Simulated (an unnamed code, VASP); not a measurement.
**Al16Si: VASP beside the unnamed code**

Contents of POSCAR:

```
Al16Si
1.0
   -4.0389296000      4.0389296000      4.0389296000
    4.0389296000     -4.0389296000      4.0389296000
    4.0389296000      4.0389296000     -4.0389296000
Al Si
16 1
Direct
    0.0139532800      0.0131624700      0.0133212500
    0.0015796800      0.2542883400      0.7693630800
   -0.0111041000      0.5001176600      0.5003833900
    0.0002356600      0.7533082400      0.2685068400
    0.2322251000     -0.0148160300      0.7323112100
    0.1706580200      0.2079305300      0.5005388900
    0.2462211200      0.5277412300      0.2452706500
    0.2693400000      0.7537133900     -0.0003409800
    0.5010122700      0.0317129300      0.5004122300
    0.5015389700      0.2088734300      0.1705533000
    0.5009539500      0.5001121000     -0.0122767100
    0.5015081500      0.7827163900      0.7556570400
    0.7327235200     -0.0148479700      0.2315084500
    0.7701040900      0.2545088300      0.0010109000
    0.8310986200      0.5390335100      0.8301553800
    0.7562292100      0.7821925700      0.5005933700
    0.5001999000      0.4339581700      0.5000896000
```

The input INCAR.step1:

```
SYSTEM = Al16Si
PREC = Accurate
ENCUT = 440
ISMEAR = 1
SIGMA = 0.1
LREAL = .False.
LASPH = .True.
NELM = 120
NBANDS = 40
GGA = PE
ALGO = Normal
EDIFF = 1E-5
LWAVE = .True.
LCHARG = .False.
GGA_COMPAT = .False.
```

The input INCAR.step2:

```
SYSTEM = Al16Si
PREC = Accurate
ENCUT = 440
EDIFF = 1E-6
ISMEAR = 1
SIGMA = 0.1
LREAL = .False.
LASPH = .True.
NELM = 120
ALGO = Normal
ISIF = 2
LWAVE = .False.
LCHARG = .False.
METAGGA = R2SCAN
LMIXTAU = .True.
NBANDS = 40
ISTART = 1
GGA_COMPAT = .False.
```

File KPOINTS:

```
Automatic mesh
0
Gamma
  3 3 3
  0 0 0
```

Input for the unnamed code:

```yaml
crystal:
  lattice:
    - [-4.0389296, 4.0389296, 4.0389296]
    - [4.0389296, -4.0389296, 4.0389296]
    - [4.0389296, 4.0389296, -4.0389296]
  atoms:
    - { symbol: Al, position: [0.01395328, 0.01316247, 0.01332125] }
    - { symbol: Al, position: [0.00157968, 0.25428834, 0.76936308] }
    - { symbol: Al, position: [-0.0111041, 0.50011766, 0.50038339] }
    - { symbol: Al, position: [0.00023566, 0.75330824, 0.26850684] }
    - { symbol: Al, position: [0.2322251, -0.01481603, 0.73231121] }
    - { symbol: Al, position: [0.17065802, 0.20793053, 0.50053889] }
    - { symbol: Al, position: [0.24622112, 0.52774123, 0.24527065] }
    - { symbol: Al, position: [0.26934, 0.75371339, -0.00034098] }
    - { symbol: Al, position: [0.50101227, 0.03171293, 0.50041223] }
    - { symbol: Al, position: [0.50153897, 0.20887343, 0.1705533] }
    - { symbol: Al, position: [0.50095395, 0.5001121, -0.01227671] }
    - { symbol: Al, position: [0.50150815, 0.78271639, 0.75565704] }
    - { symbol: Al, position: [0.73272352, -0.01484797, 0.23150845] }
    - { symbol: Al, position: [0.77010409, 0.25450883, 0.0010109] }
    - { symbol: Al, position: [0.83109862, 0.53903351, 0.83015538] }
    - { symbol: Al, position: [0.75622921, 0.78219257, 0.50059337] }
    - { symbol: Si, position: [0.5001999, 0.43395817, 0.5000896] }
basis:
  ecutwfc: 500
  xc_grid: 2
hamiltonian:
  xc: r2scan
  pseudopotentials: { kind: paw, paw: { folder: soft_1 } }
kpoints:
  mp_grid: { grid: [3, 3, 3] }
scf:
  occupations: { method: methfessel_paxton, width: 0.1 }
  max_iter: 160
output:
  forces: true
  eigenvalues: true
checkpoint:
  write: "../q0.start.r2scan.run"
  compress: false
  write_wavefunctions: false
  write_every: 100000
```

Alike in both runs: task single point; functional r2SCAN; k mesh 3 × 3 × 3; occupations methfessel-paxton of order 1, width 0.1 eV; no spin polarisation.

|  | VASP | unnamed code |
| --- | --- | --- |
| version | VASP 6.6.1 | unnamed code |
| potentials or method | VASP PAW PBE potentials, release 64 (Al, Si) | plane-wave PAW DFT |
| plane-wave cutoff (eV) | 440 | 500 |
| valence electrons in the cell | 52 | 52 |

The unnamed code gave:

```
rms of the force components (eV/Å) : 0.019
```

Task: What did VASP give for the same quantities?

Result: rms of the force components (eV/Å): 0.020.

VASP's potentials were made for PBE, not for r2SCAN. Atom by atom the forces differ by 0.001 eV/Å (rms over components). The functional is the same, so the differences come from potentials, cutoffs and numerics.

The k mesh is coarse, so the values compare programs but aren't converged.

How long it took:

|  | VASP | unnamed code |
| --- | --- | --- |
| wall time | not given | 3.6 s |
| run on | 1 core | 8 threads |
| processor | Intel Xeon 8259CL | Intel Xeon Platinum 8375C (Ice Lake) |
| launch command | `mpirun -np 1 vasp_std > vasp.out` | `dft run input.yaml --threads 8 --pin off --max-ram 19783MiB --backend cpu --events-out ev --progress --plain --runs-dir out` |

Each time is that of a single run on a shared host, so it is rough. A run may also have computed things that aren't shown. The unnamed code was a development build.
